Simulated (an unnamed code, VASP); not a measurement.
# GeMo17S36 in VASP and in the unnamed code

```
Ge Mo S
1.0
     9.50700    0.00000    0.00000
    -4.75350    8.23330    0.00000
     0.00000    0.00000   12.32400
Ge Mo S
1 17 36
Direct
  0.11111 0.22222 0.25000
  0.11262 0.56438 0.25000
  0.11262 0.88158 0.25000
  0.45176 0.22071 0.25000
  0.45176 0.56438 0.25000
  0.44444 0.88889 0.25000
  0.76896 0.22071 0.25000
  0.77778 0.55556 0.25000
  0.76896 0.88158 0.25000
  0.22222 0.11112 0.75000
  0.22222 0.44444 0.75000
  0.22212 0.77773 0.75000
  0.55561 0.11121 0.75000
  0.55552 0.44443 0.75000
  0.55561 0.77773 0.75000
  0.88890 0.11112 0.75000
  0.88890 0.44443 0.75000
  0.88890 0.77781 0.75000
  0.11111 0.22222 0.62327
  0.11108 0.55548 0.62325
  0.11108 0.88893 0.62325
  0.44440 0.22226 0.62325
  0.44440 0.55548 0.62325
  0.44444 0.88889 0.62341
  0.77785 0.22226 0.62325
  0.77778 0.55556 0.62327
  0.77785 0.88893 0.62325
  0.22567 0.10766 0.12563
  0.22567 0.45134 0.12563
  0.22470 0.77902 0.12056
  0.55431 0.10863 0.12056
  0.55456 0.44395 0.12381
  0.55431 0.77902 0.12056
  0.88199 0.10766 0.12563
  0.88939 0.44395 0.12381
  0.88939 0.77877 0.12381
  0.11111 0.22222 0.87673
  0.11108 0.55548 0.87675
  0.11108 0.88893 0.87675
  0.44440 0.22226 0.87675
  0.44440 0.55548 0.87675
  0.44444 0.88889 0.87659
  0.77785 0.22226 0.87675
  0.77778 0.55556 0.87673
  0.77785 0.88893 0.87675
  0.22567 0.10766 0.37437
  0.22567 0.45134 0.37437
  0.22470 0.77902 0.37944
  0.55431 0.10863 0.37944
  0.55456 0.44395 0.37619
  0.55431 0.77902 0.37944
  0.88199 0.10766 0.37437
  0.88939 0.44395 0.37619
  0.88939 0.77877 0.37619
```

Alike in both runs: functional PBE; k mesh 3 × 3 × 2; occupations fermi-dirac, width 0.01 eV; no spin polarisation.

The unnamed code relaxed the structure, and its values are those at the end. VASP's run is a single point on that final structure, the one shown.

|  | VASP | unnamed code |
| --- | --- | --- |
| version | VASP 6.6.1 | unnamed code |
| potentials or method | VASP PAW PBE potentials, release 64 (Ge_d, Mo_sv, S) | plane-wave PAW, scalar-relativistic |
| plane-wave cutoff (eV) | 520 | 420 |
| valence electrons in the cell | 468 | 468 |

The unnamed code gave:

| Property | Result |
| --- | --- |
| pressure (GPa) | 3.4 |
| rms of the force components (eV/Å) | 0.003 |

Task: Which values does VASP return?

Result: Pressure (GPa): 3.2; rms of the force components (eV/Å): 0.006.

The functional is the same, so the differences come from potentials, cutoffs and numerics. The unnamed code's warnings: stress scf threshold loose.

Time and hardware:

- unnamed code: 5.5 min of wall time on 4 threads of an Arm Neoverse V2, started by `dft run input.yaml --threads 4 --pin off --max-ram 8192MiB --backend cpu --events-out ev --progress --plain --runs-dir out`.

Each run was timed once on a shared host, so it is rough. The unnamed code's time covers its whole relaxation, of 5 steps. The unnamed code was a development build. These times show the scale of the cost.
